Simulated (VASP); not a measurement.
The system is LiF.

```
Li F
1.0
     0.00000    2.01400    2.01400
     2.01400    0.00000    2.01400
     2.01400    2.01400    0.00000
Li F
1 1
Direct
  0.00000 0.00000 0.00000
  0.50000 0.50000 0.50000
```

* Program: VASP 6.6.1
* Task: relaxation of cell and atoms
* Functional: r2SCAN
* Dispersion: rVV10
* Potentials or basis: VASP PAW PBE potentials, release 64 (Li_sv, F)
* Cutoff: 830 eV
* k mesh: 10 × 10 × 10
* Occupations: gaussian, width 0.02 eV
* Spin: no spin polarisation

At the start: pressure -3.4 GPa; volume 8.17 Å³/atom.

Problem. How do energy, volume and symmetry change on relaxing?

Solution. Over 4 steps the energy falls by 4.0 meV/atom and the volume is 7.80 Å³/atom (-4.5 %); space group Fm-3m (No. 225, to 0.1 Å) before and after.

The path:
```tsv
step	energy change (eV)	largest force (eV/Å)	pressure (GPa)	volume (Å³)
1	0.0000	0.0000	-3.41	16.34
2	-0.0064	0.0000	-1.52	15.93
3	-0.0079	0.0000	-0.41	15.69
4	-0.0081	0.0000	0.00	15.60
```

Final structure:
```xyz
2
Lattice="0.0000 1.9831 1.9831 1.9831 0.0000 1.9831 1.9831 1.9831 0.0000" Properties=species:S:1:pos:R:3 pbc="T T T"
Li    0.0000    1.9831    1.9831
F     1.9831    1.9831    1.9831
```

Caveat: the PAW data sets were made with another functional, which shifts forces and pressure a little.

Run time: the VASP run behind this (2 atoms in its input) took 6.5 min (wall time) on one MPI rank of Intel Xeon (Emerald Rapids). Launch command: `mpirun -np 1 vasp_std > vasp.out`. The host was shared with other jobs.
